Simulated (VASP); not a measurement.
# MgO in VASP: single point with PBE+D3(BJ)

Aim: the single point of MgO with PBE+D3(BJ).

Everything below comes from runs of VASP 6.6.1. Logs are shortened: lines on timing, memory, paths and dates and some standing lists are left out, and cuts for length are marked.

**1. The cell of the first run**

The cell holds a slab with vacuum, 4 atoms: a = 3.295 Å, b = 3.295 Å, c = 17.500 Å, α = 90.00°, β = 90.00°, γ = 120.00°.

**2. Single point, PBE+D3(BJ) (layers slid over each other)**

Input file INCAR:

```
PREC = Accurate ; ENCUT = 520
EDIFF = 1E-6 ; ISMEAR = 0
SIGMA = 0.05 ; LREAL = False
LASPH = True ; NELM = 120
ALGO = Normal ; ISIF = 2
LWAVE = False ; LCHARG = False
LDIPOL = True ; IDIPOL = 3
DIPOL = 0.5 0.5 0.374 ; GGA = PE
IVDW = 12 ; NBANDS = 16
GGA_COMPAT = False ; NELMDL = -8
```

Input file KPOINTS:

```
Automatic mesh
0
Gamma
  9 9 1
```

Input file POSCAR:

```
MgO
1.0
    3.2945171183      0.0000000000      0.0000000000
   -1.6472585592      2.8531355176      0.0000000000
    0.0000000000      0.0000000000     17.5000000000
Mg O
2 2
Direct
    0.3333333333      0.6666666667      0.2571428571
    0.3333333333      1.1666666667      0.4914285714
    0.6666666667      0.3333333333      0.2571428571
    0.6666666667      0.8333333333      0.4914285714
```

Potentials or basis: VASP PAW PBE potentials, release 64 (Mg, O).

Run with:

```
cat potpaw_PBE.64/Mg/POTCAR potpaw_PBE.64/O/POTCAR > POTCAR
mpirun -np 1 vasp_std > vasp.out
```

OUTCAR:

```text
PREC = Accurate
   ENCUT = 520
   EDIFF = 1E-6
   ISMEAR = 0
   LREAL = False
   LASPH = True
   NELM = 120
   ISIF = 2
   GGA = PE
   IVDW = 12
   NELMDL = -8
 IVDW          = 12

 ion  position               nearest neighbor table
   1  0.333  0.667  0.257-   3 1.90   3 1.90   3 1.90
   2  0.333  0.167  0.491-   4 1.90   4 1.90   4 1.90
   3  0.667  0.333  0.257-   1 1.90   1 1.90   1 1.90
   4  0.667  0.833  0.491-   2 1.90   2 1.90   2 1.90

  LATTYP: Found a hexagonal cell.
 ALAT       =     3.2945171183
 C/A-ratio  =     5.3118558416

  Lattice vectors:

 A1 = (   3.2945171183,   0.0000000000,   0.0000000000)
 A2 = (  -1.6472585592,   2.8531355176,   0.0000000000)
 A3 = (   0.0000000000,   0.0000000000,  17.5000000000)

Analysis of symmetry for initial positions (statically):
=====================================================================
 Subroutine PRICEL returns:
 Original cell was already a primitive cell.

 Routine SETGRP: Setting up the symmetry group for a
 hexagonal supercell.

 Subroutine GETGRP returns: Found  4 space group operations
 (whereof  2 operations were pure point group operations)
 out of a pool of 24 trial point group operations.

The static configuration has the point symmetry C_1h.
 The point group associated with its full space group is C_2v.

Analysis of symmetry for dynamics (positions and initial velocities):
=====================================================================
 Subroutine PRICEL returns:
 Original cell was already a primitive cell.

 Routine SETGRP: Setting up the symmetry group for a
 hexagonal supercell.

 Subroutine GETGRP returns: Found  4 space group operations
 (whereof  2 operations were pure point group operations)
 out of a pool of 24 trial point group operations.

The dynamic configuration has the point symmetry C_1h.
 The point group associated with its full space group is C_2v.

 Subroutine INISYM returns: Found  4 space group operations
 (whereof  2 operations are pure point group operations),
 and found     1 'primitive' translations

----------------------------------------------------------------------------------------

                                     Primitive cell

  volume of cell :     164.4948

  direct lattice vectors                    reciprocal lattice vectors
     3.294517118  0.000000000  0.000000000     0.303534620  0.175245794  0.000000000
    -1.647258559  2.853135518  0.000000000     0.000000000  0.350491589  0.000000000
     0.000000000  0.000000000 17.500000000     0.000000000  0.000000000  0.057142857

  length of vectors
     3.294517118  3.294517118 17.500000000     0.350491589  0.350491589  0.057142857

  position of ions in fractional coordinates (direct lattice)
     0.333333333  0.666666667  0.257142857
     0.333333333  0.166666667  0.491428571
     0.666666667  0.333333333  0.257142857
     0.666666667  0.833333333  0.491428571

  ion indices of the primitive-cell ions
   primitive index   ion index
                 1           1
                 2           2
                 3           3
                 4           4

----------------------------------------------------------------------------------------

 KPOINTS: Automatic mesh

Automatic generation of k-mesh.
 Grid dimensions read from file:
 generate k-points for:    9    9    1

 Generating k-lattice:

  Cartesian coordinates                     Fractional coordinates (reciprocal lattice)
     0.033726069  0.019471755  0.000000000     0.111111111 -0.000000000  0.000000000
     0.000000000  0.038943510  0.000000000     0.000000000  0.111111111  0.000000000
     0.000000000  0.000000000  0.057142857     0.000000000  0.000000000  1.000000000

  Length of vectors
     0.038943510  0.038943510  0.057142857

  Shift w.r.t. Gamma in fractional coordinates (k-lattice)
     0.000000000  0.000000000  0.000000000

 Subroutine IBZKPT returns following result:
 ===========================================

 Found     25 irreducible k-points:

 Following reciprocal coordinates:
            Coordinates               Weight
  0.000000  0.000000  0.000000      1.000000
  0.111111 -0.000000  0.000000      2.000000
  0.000000  0.111111  0.000000      4.000000
  0.222222 -0.000000  0.000000      2.000000
  0.000000  0.222222  0.000000      4.000000
  0.333333 -0.000000  0.000000      2.000000
[... 16 lines left out ...]
 -0.222222 -0.444444  0.000000      4.000000
  0.444444  0.333333  0.000000      4.000000
   k-points           NKPTS =     25   k-points in BZ     NKDIM =     25   number of bands    NBANDS=     16
   number of dos      NEDOS =    301   number of ions     NIONS =      4
   total plane-waves  NPLWV = 109760
   dimension x,y,z NGX =    28 NGY =   28 NGZ =  140
   dimension x,y,z NGXF=    56 NGYF=   56 NGZF=  280
   ions per type =               2   2
   NGX,Y,Z   is equivalent  to a cutoff of  14.13, 14.13, 13.30 a.u.
   NGXF,Y,Z  is equivalent  to a cutoff of  28.26, 28.26, 26.60 a.u.
 SYSTEM =  unknown system
   PREC   = accura    normal or accurate (medium, high low for compatibility)
   ISTART =      0    job   : 0-new  1-cont  2-samecut
   ICHARG =      2    charge: 1-file 2-atom 10-const
   ISPIN  =      1    spin polarized calculation?
   LNONCOLLINEAR =      F non collinear calculations
   LSORBIT =      F    spin-orbit coupling
   LASPH  =      T    aspherical Exc in radial PAW
   ENCUT  =  520.0 eV  38.22 Ry    6.18 a.u.   6.13  6.13 32.54*2*pi/ulx,y,z
   NELM   =    120;   NELMIN=  2; NELMDL= -8     # of ELM steps
   EDIFF  = 0.1E-05   stopping-criterion for ELM
   LREAL  =      F    real-space projection
   EDIFFG = 0.1E-04   stopping-criterion for IOM
   NSW    =      0    number of steps for IOM
   IBRION =     -1    ionic relax: 0-MD 1-quasi-New 2-CG
   NFREE  =      0    steps in history (QN), initial steepest desc. (CG)
   ISIF   =      2    stress and relaxation
   ISYM   =      2    0-nonsym 1-usesym 2-fastsym
   POTIM  = 0.5000    time-step for ionic-motion
   TEBEG  =    0.0;   TEEND  =   0.0 temperature during run
   PSTRESS=    0.0 pullay stress
   NELECT =      16.0000    total number of electrons
   NUPDOWN=      -1.0000    fix difference up-down
   EMIN   =  10.00;   EMAX   =-10.00  energy-range for DOS
   EFERMI =   0.00;   METHOD = LEGACY
   ISMEAR =     0;   SIGMA  =   0.05  broadening in eV -4-tet -1-fermi 0-gaus
   EFERMI_NEDOS =   21; number of points for ismear=-14 and -15
   IALGO  =     38    algorithm
   IMIX   =      4    mixing-type and parameters
     AMIX     =   0.40;   BMIX     =  1.00
     AMIX_MAG =   1.60;   BMIX_MAG =  1.00
  volume/ion in A,a.u.               =      41.12       277.52
  Fermi-wavevector in a.u.,A,eV,Ry     =   0.752889  1.422753  7.712344  0.566841
  Thomas-Fermi vector in A             =   1.850203
   LORBIT       =      0    0 simple, 1 ext, 2 COOP (PROOUT), +10 PAW based schemes
   GGA     = PE    functional components
   LHFCALC =     F    Hartree Fock is set to
   AEXX    =    0.0000 exact exchange contribution
   IVDW    =    12    specifies the selected vdW correction
   LEPSILON=     F    determine dielectric tensor
   LRPA    =     F    only Hartree local field effects (RPA)
 non-spin polarized calculation
 Gauss-broadening in eV      SIGMA  =   0.05
  energy-cutoff  :      520.00
  volume of cell :      164.49
 maximum number of plane-waves:      4470
 NGX is ok and might be reduce to    28
   NGX = 13   NGY = 13   NGZ = 65

 dipolmoment           0.000000      0.000000     -0.000007 electrons x Angstroem

 number of electron      15.9999997 magnetization

 dipolmoment           0.000000      0.000000      0.000001 electrons x Angstroem

 Free energy of the ion-electron system (eV)
  ---------------------------------------------------
  ext. energy  EPLUGINS =         0.00000000
  ---------------------------------------------------
  free energy    TOTEN  =       -21.98738666 eV

  energy without entropy =      -21.98738666  energy(sigma->0) =      -21.98738666

 E-fermi :  -3.4017     XC(G=0):  -3.8348

 val. band max:       -3.6388567929   @ k =   0.3333   0.3333   0.0000
 cond. band min:      -0.6509250971   @ k =   0.0000   0.0000   0.0000
 fundamental gap:      2.9879316958
 Fermi energy:        -3.4016684864

 k-point     1 :       0.0000    0.0000    0.0000
  band No.  band energies     occupation
      1     -19.0198      2.00000
      2     -19.0046      2.00000
      3      -4.8692      2.00000
      4      -4.3962      2.00000
      5      -3.9934      2.00000
      6      -3.9933      2.00000
[... 8 lines left out ...]
     15       4.9073      0.00000
     16       7.6510      0.00000

 k-point     2 :       0.1111   -0.0000    0.0000
  band No.  band energies     occupation
      1     -18.9733      2.00000
      2     -18.9589      2.00000
      3      -4.7741      2.00000
      4      -4.3637      2.00000
      5      -4.3261      2.00000
      6      -4.2517      2.00000
[... 8 lines left out ...]
     15       5.1160      0.00000
     16       7.8508      0.00000

 k-point     3 :       0.0000    0.1111    0.0000
  band No.  band energies     occupation
      1     -18.9732      2.00000
      2     -18.9590      2.00000
      3      -4.7738      2.00000
      4      -4.3703      2.00000
      5      -4.3156      2.00000
      6      -4.2509      2.00000
[... 8 lines left out ...]
     15       5.1182      0.00000
     16       7.8581      0.00000
[... 362 lines left out ...]
 k-point    23 :      -0.2222   -0.4444    0.0000
  band No.  band energies     occupation
      1     -18.5745      2.00000
      2     -18.5738      2.00000
      3      -5.6589      2.00000
      4      -5.6398      2.00000
      5      -4.8188      2.00000
      6      -4.7864      2.00000
[... 8 lines left out ...]
     15       6.3735      0.00000
     16       6.5619      0.00000

 k-point    24 :       0.4444    0.3333    0.0000
  band No.  band energies     occupation
      1     -18.5759      2.00000
      2     -18.5723      2.00000
      3      -5.6624      2.00000
      4      -5.6401      2.00000
      5      -4.8085      2.00000
      6      -4.7934      2.00000
[... 8 lines left out ...]
     15       6.3289      0.00000
     16       6.7991      0.00000

 [... further k-points ...]

------------------------ aborting loop because EDIFF is reached ----------------------------------------

 vacuum level on the upper side and lower side of the slab       (xc-potential included)        -0.030        -0.025

 Edisp (eV)   -0.42352

 E8    (eV) :    -0.1709

  FORCE on cell =-STRESS in cart. coord.  units (eV):
  Direction    XX          YY          ZZ          XY          YZ          ZX
  --------------------------------------------------------------------------------------
  -------------------------------------------------------------------------------------
  Total      -0.15710    -0.07456    -0.50145    -0.07148     0.00000     0.00000
  in kB      -1.53013    -0.72622    -4.88410    -0.69621     0.00000     0.00000
  external pressure =       -2.38 kB  Pullay stress =        0.00 kB

 VOLUME and BASIS-vectors are now :
 -----------------------------------------------------------------------------
  energy-cutoff  :      520.00
  volume of cell :      164.49
      direct lattice vectors                 reciprocal lattice vectors
     3.294517118  0.000000000  0.000000000     0.303534620  0.175245794  0.000000000
    -1.647258559  2.853135518  0.000000000     0.000000000  0.350491589  0.000000000
     0.000000000  0.000000000 17.500000000     0.000000000  0.000000000  0.057142857

 POSITION                                       TOTAL-FORCE (eV/Angst)
 -----------------------------------------------------------------------------------
     -0.00000      1.90209      4.50000         0.011346      0.006551      0.106455
      0.82363      0.47552      8.60000         0.011346      0.006551     -0.106455
      1.64726      0.95105      4.50000        -0.011346     -0.006551      0.003753
      0.82363      2.37761      8.60000        -0.011346     -0.006551     -0.003753
 -----------------------------------------------------------------------------------
    total drift:                               -0.000031     -0.000018      0.000043

  FREE ENERGIE OF THE ION-ELECTRON SYSTEM (eV)
  ---------------------------------------------------
  free  energy   TOTEN  =       -22.4109061348 eV

  energy  without entropy=      -22.4109061348  energy(sigma->0) =      -22.41090613

 vacuum level on the upper side and lower side of the slab         1.823         1.826
```

It took 2.4 min on 1 thread of Intel Xeon 8481C, shared host; peak memory 0.33 GiB.

What came out:

```yaml
Free_energy: -22.4109 eV
Largest_force: 0.107 eV/Å
Band_gap_on_the_k_mesh: 2.99 eV (least direct gap 3.33 eV)
Dispersion_energy_per_atom: -0.106 eV
```

Forces on the atoms (eV/Å):
```
Mg   0.011  0.007  0.106
Mg   0.011  0.007 -0.106
O   -0.011 -0.007  0.004
O   -0.011 -0.007 -0.004
```

Caveat: the cell differs from its parent crystal (layers slid over each other).
